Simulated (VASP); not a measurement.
# N (P2_1) in VASP: a series of runs, part 2 of 2

VASP 6.6.1. Earlier steps stand in the parts before.

### 3 Single point, PBEsol, collinear spin, ferromagnetic start (strain +0.0150 x Voigt [0, 0, 0, 0, 1, 0])

INCAR reads:

```
ALGO = Normal ; EDIFF = 1E-6
ENCUT = 520 ; GGA = PS
ISIF = 2 ; ISMEAR = 0
ISPIN = 2 ; LASPH = T
LCHARG = F ; LORBIT = 11
LREAL = F ; LWAVE = F
MAGMOM = 3.24 3.24 3.24 3.24 ; NBANDS = 22
NELM = 150 ; PREC = Accurate
SIGMA = 0.05
```

KPOINTS reads:

```
k-points
0
Gamma
  4 4 4
```

POSCAR reads:

```
N
1.0
    5.8493571874      0.0000000000      0.0438701789
    0.0000000000      5.8493571874      0.0000000000
    0.0438701789      0.0000000000      5.8493571874
N
4
Direct
    0.0000638858      0.0000638858      0.0000638858
    0.4999361142      0.9999361142      0.5000638858
    0.5000638858      0.4999361142      0.9999361142
    0.9999361142      0.5000638858      0.4999361142
```

Potentials or basis: VASP PAW PBE potentials, release 64 (N).

Command:

```
cat potpaw_PBE.64/N/POTCAR > POTCAR
mpirun -np 1 vasp_std > vasp.out
```

Wall time 1.8 min (1 thread of Intel Xeon 6975P-C (Granite Rapids), shared host); peak memory 0.48 GiB.

Results (log left out):

```
Free energy                                           : -12.7598 eV
Pressure                                              : 0.0 GPa
Band gap on the k mesh                                : 3.33 eV
Net moment                                            : 12.00 μB per cell
Site moments                                          : N +1.94 μB
Valence electrons inside the program's atomic spheres : N 3.27
```

Levels at points of the mesh, in eV from the valence-band top:
Spin up:
| k point | band 14 | band 15 | band 16 | band 17 | band 18 | band 19 |
| --- | --- | --- | --- | --- | --- | --- |
| (0.00, 0.00, 0.00) | -0.01 | -0.01 | 0.00 | 7.00 | 10.66 | 10.66 |
| (0.50, 0.00, 0.00) | -0.09 | -0.09 | -0.09 | 8.27 | 8.27 | 11.22 |
| (0.00, 0.00, 0.50) | -0.09 | -0.09 | -0.09 | 8.27 | 8.27 | 11.22 |
| (0.00, 0.50, 0.00) | -0.10 | -0.08 | -0.08 | 8.27 | 8.27 | 11.22 |
| (0.50, 0.50, 0.00) | -0.06 | -0.06 | -0.06 | 9.34 | 9.34 | 9.34 |
| (0.00, 0.50, 0.50) | -0.06 | -0.06 | -0.06 | 9.34 | 9.34 | 9.34 |
| (0.50, 0.00, 0.50) | -0.07 | -0.06 | -0.06 | 9.31 | 9.31 | 9.37 |
| (0.50, 0.50, 0.50) | -0.06 | -0.06 | -0.06 | 10.20 | 10.20 | 10.23 |
Spin down:
| k point | band 1 | band 2 | band 3 | band 4 | band 5 | band 6 | band 7 | band 8 |
| --- | --- | --- | --- | --- | --- | --- | --- | --- |
| (0.00, 0.00, 0.00) | -7.28 | -7.07 | -7.07 | -7.07 | 3.48 | 3.48 | 3.48 | 4.13 |
| (0.50, 0.00, 0.00) | -7.17 | -7.17 | -7.07 | -7.07 | 3.80 | 3.80 | 3.80 | 3.80 |
| (0.00, 0.00, 0.50) | -7.17 | -7.17 | -7.07 | -7.07 | 3.80 | 3.80 | 3.80 | 3.80 |
| (0.00, 0.50, 0.00) | -7.17 | -7.17 | -7.07 | -7.07 | 3.78 | 3.78 | 3.81 | 3.81 |
| (0.50, 0.50, 0.00) | -7.12 | -7.12 | -7.12 | -7.12 | 3.63 | 3.63 | 3.63 | 3.63 |
| (0.00, 0.50, 0.50) | -7.12 | -7.12 | -7.12 | -7.12 | 3.63 | 3.63 | 3.63 | 3.63 |
| (0.50, 0.00, 0.50) | -7.12 | -7.12 | -7.12 | -7.12 | 3.62 | 3.62 | 3.63 | 3.63 |
| (0.50, 0.50, 0.50) | -7.12 | -7.12 | -7.12 | -7.12 | 3.33 | 3.33 | 3.33 | 3.33 |

Caveat: the cell differs from its parent crystal (strain +0.0150 x Voigt [0, 0, 0, 0, 1, 0]); the nearest neighbours stand farther apart than a usual bond; the PAW data sets were made with another functional, which shifts forces and pressure a little; this functional lacks dispersion, which binds layers or chains, so the pressure and a relaxed spacing across them are unreliable.

### 4 Single point, PBEsol, collinear spin, ferromagnetic start (strain -0.0100 x Voigt [0, 0, 0, 0, 1, 0])

INCAR reads:

```
SYSTEM = N
ALGO = Normal
EDIFF = 1E-6
ENCUT = 520
GGA = PS
ISIF = 2
ISMEAR = 0
ISPIN = 2
LASPH = .TRUE.
LCHARG = .FALSE.
LORBIT = 11
LREAL = .FALSE.
LWAVE = .FALSE.
MAGMOM = 3.24 3.24 3.24 3.24
NBANDS = 22
NELM = 150
PREC = Accurate
SIGMA = 0.05
```

KPOINTS reads:

```
k-points
0
G
  4 4 4
  0 0 0
```

Edit POSCAR of step 3 so:

```diff
@@ -2,5 +2,5 @@
 1.0
-    5.8493571874      0.0000000000      0.0438701789
+    5.8493571874      0.0000000000     -0.0292467859
     0.0000000000      5.8493571874      0.0000000000
-    0.0438701789      0.0000000000      5.8493571874
+   -0.0292467859      0.0000000000      5.8493571874
 N
```

Potentials or basis: VASP PAW PBE potentials, release 64 (N).

Command:

```
cat potpaw_PBE.64/N/POTCAR > POTCAR
mpirun -np 1 vasp_std > vasp.out
```

OUTCAR:

```text
SYSTEM = N
   EDIFF = 1E-6
   ENCUT = 520
   GGA = PS
   ISIF = 2
   ISMEAR = 0
   ISPIN = 2
   LASPH = .TRUE.
   LORBIT = 11
   LREAL = .FALSE.
   NELM = 150
   PREC = Accurate

 ion  position               nearest neighbor table
   1  0.000  0.000  0.000-
   2  0.500  1.000  0.500-
   3  0.500  0.500  1.000-
   4  1.000  0.500  0.500-

  LATTYP: Found a base centered orthorhombic cell.
 ALAT       =     8.2308790643
 B/A-ratio  =     1.0100502512
 C/A-ratio  =     0.7106600816

  Lattice vectors:

 A1 = (  -0.0292467859,   0.0000000000,   5.8493571874)
 A2 = (   5.8493571874,   0.0000000000,  -0.0292467859)
 A3 = (   0.0000000000,   5.8493571874,   0.0000000000)

Analysis of symmetry for initial positions (statically):
=====================================================================
 Subroutine PRICEL returns:
 Original cell was already a primitive cell.

 Routine SETGRP: Setting up the symmetry group for a
 base centered orthorhombic supercell.

 Subroutine GETGRP returns: Found  2 space group operations
 (whereof  1 operations were pure point group operations)
 out of a pool of  8 trial point group operations.

The static configuration has the point symmetry C_1 .
 The point group associated with its full space group is C_2 .

Analysis of symmetry for dynamics (positions and initial velocities):
=====================================================================
 Subroutine PRICEL returns:
 Original cell was already a primitive cell.

 Routine SETGRP: Setting up the symmetry group for a
 base centered orthorhombic supercell.

 Subroutine GETGRP returns: Found  2 space group operations
 (whereof  1 operations were pure point group operations)
 out of a pool of  8 trial point group operations.

The dynamic configuration has the point symmetry C_1 .
[... 156 lines left out ...]
   NGX = 21   NGY = 21   NGZ = 21

 number of electron      19.9999997 magnetization      11.9999923

 Free energy of the ion-electron system (eV)
  ---------------------------------------------------
  ext. energy  EPLUGINS =         0.00000000
  ---------------------------------------------------
  free energy    TOTEN  =       -12.75978801 eV

  energy without entropy =      -12.75978801  energy(sigma->0) =      -12.75978801

 E-fermi :  -6.1101     XC(G=0):  -4.3484

 val. band max:       -6.3630531575   @ k =   0.0000   0.0000   0.0000
 cond. band min:      -3.0289219564   @ k =   0.5000   0.5000   0.5000
 fundamental gap:      3.3341312011
 Fermi energy:        -6.1100626109

 spin component 1

 k-point     1 :       0.0000    0.0000    0.0000
  band No.  band energies     occupation
      1     -18.1481      1.00000
      2     -18.0328      1.00000
      3     -18.0327      1.00000
      4     -18.0327      1.00000
      5      -6.8548      1.00000
      6      -6.8548      1.00000
[... 589 lines left out ...]
     21       4.4827      0.00000
     22       4.4827      0.00000

 [... further k-points ...]

 spin component 2

 k-point     1 :       0.0000    0.0000    0.0000
  band No.  band energies     occupation
      1     -13.6390      1.00000
      2     -13.4305      1.00000
      3     -13.4304      1.00000
      4     -13.4304      1.00000
      5      -2.8841      0.00000
      6      -2.8841      0.00000
[... 589 lines left out ...]
     21       5.5930      0.00000
     22       5.5930      0.00000

 [... further k-points ...]
[... 5 lines left out ...]
  --------------------------------------------------------------------------------------
  -------------------------------------------------------------------------------------
  Total        0.0054725      0.0055969      0.0054732      0.0000000      0.0000000      0.0019786
  in kB        0.0438113      0.0448066      0.0438166      0.0000000      0.0000000      0.0158398
  external PRESSURE =       0.0441448 kB  Pullay stress =       0.0000000 kB

 VOLUME and BASIS-vectors are now :
 -----------------------------------------------------------------------------
  energy-cutoff  :      520.00
  volume of cell :      200.13
      direct lattice vectors                 reciprocal lattice vectors
     5.849357187  0.000000000 -0.029246786     0.170963230  0.000000000  0.000854816
     0.000000000  5.849357187  0.000000000     0.000000000  0.170958956  0.000000000
    -0.029246786  0.000000000  5.849357187     0.000854816  0.000000000  0.170963230

 POSITION                                       TOTAL-FORCE (eV/Angst)
 -----------------------------------------------------------------------------------
      0.00037      0.00037      0.00037        -0.000005     -0.000005     -0.000007
      2.90968      5.84898      2.91043         0.000007      0.000005     -0.000006
      2.89581      2.92430      5.83436        -0.000007      0.000005      0.000006
      5.83436      2.92505      2.89506         0.000005     -0.000005      0.000007
 -----------------------------------------------------------------------------------
    total drift:                                0.000000      0.000000      0.000000

  FREE ENERGIE OF THE ION-ELECTRON SYSTEM (eV)
  ---------------------------------------------------
  free  energy   TOTEN  =       -12.7597880123 eV

  energy  without entropy=      -12.7597880123  energy(sigma->0) =      -12.75978801

 total charge

# of ion       s       p       d       tot
------------------------------------------
    1        1.360   1.907   0.000   3.268
    2        1.360   1.907   0.000   3.268
    3        1.360   1.907   0.000   3.268
    4        1.360   1.907   0.000   3.268
--------------------------------------------------
tot          5.441   7.630   0.000  13.071

 magnetization (x)

# of ion       s       p       d       tot
------------------------------------------
    1        0.035   1.907   0.000   1.943
    2        0.035   1.907   0.000   1.943
    3        0.035   1.907   0.000   1.943
    4        0.035   1.907   0.000   1.943
--------------------------------------------------
tot          0.141   7.630   0.000   7.771
```

OSZICAR:

```text
N       E                     dE             d eps       ncg     rms          rms(c)
DAV:   1     0.107605850216E+03    0.10761E+03   -0.72330E+03  2640   0.688E+02
DAV:   2     0.349107376141E+01   -0.10411E+03   -0.88881E+02  4004   0.137E+02
DAV:   3    -0.122296542916E+02   -0.15721E+02   -0.15638E+02  3200   0.541E+01
DAV:   4    -0.124846860357E+02   -0.25503E+00   -0.25494E+00  2948   0.869E+00
DAV:   5    -0.124883306326E+02   -0.36446E-02   -0.36421E-02  3118   0.923E-01    0.290E+00
DAV:   6    -0.125451122676E+02   -0.56782E-01   -0.22297E-01  2704   0.250E+00    0.124E+00
DAV:   7    -0.127397587075E+02   -0.19465E+00   -0.82232E-02  2668   0.190E+00    0.435E-01
DAV:   8    -0.127590081616E+02   -0.19249E-01   -0.77359E-03  2652   0.504E-01    0.210E-01
DAV:   9    -0.127594408761E+02   -0.43271E-03   -0.10215E-03  2718   0.218E-01    0.132E-01
DAV:  10    -0.127597068319E+02   -0.26596E-03   -0.69503E-04  2652   0.181E-01    0.268E-02
DAV:  11    -0.127597822858E+02   -0.75454E-04   -0.10597E-04  2838   0.566E-02    0.108E-02
DAV:  12    -0.127597898055E+02   -0.75197E-05   -0.55115E-06  3066   0.129E-02    0.565E-03
DAV:  13    -0.127597885265E+02    0.12790E-05   -0.72524E-06  2752   0.180E-02    0.253E-03
DAV:  14    -0.127597880123E+02    0.51423E-06   -0.12150E-06  2630   0.769E-03
   1 F= -.12759788E+02 E0= -.12759788E+02  d E =-.367049E-14  mag=    12.0000
```

It took 2 min on 1 thread of Intel Xeon 6975P-C (Granite Rapids), shared host; peak memory 0.48 GiB.

Results:

```yaml
Free_energy: -12.7598 eV
Pressure: 0.0 GPa
Band_gap_on_the_k_mesh: 3.33 eV
Net_moment: 12.00 μB per cell
Site_moments: N +1.94 μB
Valence_electrons_inside_the_program's_atomic_spheres: N 3.27
```

Caveat: the cell differs from its parent crystal (strain -0.0100 x Voigt [0, 0, 0, 0, 1, 0]); the nearest neighbours stand farther apart than a usual bond; the PAW data sets were made with another functional, which shifts forces and pressure a little; this functional lacks dispersion, which binds layers or chains, so the pressure and a relaxed spacing across them are unreliable. A k mesh can miss the band edges.

### 5 Summary

```tsv
cell	gap on the mesh (eV)	pressure (GPa)	moment (μB)
a = 5.850 Å, angles 90.0, 91.1, 90.0°, 4 atoms	3.33	0.0	12.00
a = 5.850 Å, angles 90.0, 89.1, 90.0°, 4 atoms	3.33	0.0	12.00
a = 5.849 Å, angles 90.0, 90.6, 90.0°, 4 atoms	3.33	0.0	12.00
```

Alike in all rows: task single point; level PBEsol; potentials or basis VASP PAW PBE potentials, release 64 (N); spin collinear, ferromagnetic start; k mesh 4 × 4 × 4; cutoff (eV) 520; smearing gaussian 0.05 eV.

Caveats: the nearest neighbours stand farther apart than a usual bond; the PAW data sets were made with another functional, which shifts forces and pressure a little; this functional lacks dispersion, which binds layers or chains, so the pressure and a relaxed spacing across them are unreliable.

Absolute energies hang on the potentials; compare differences alone.
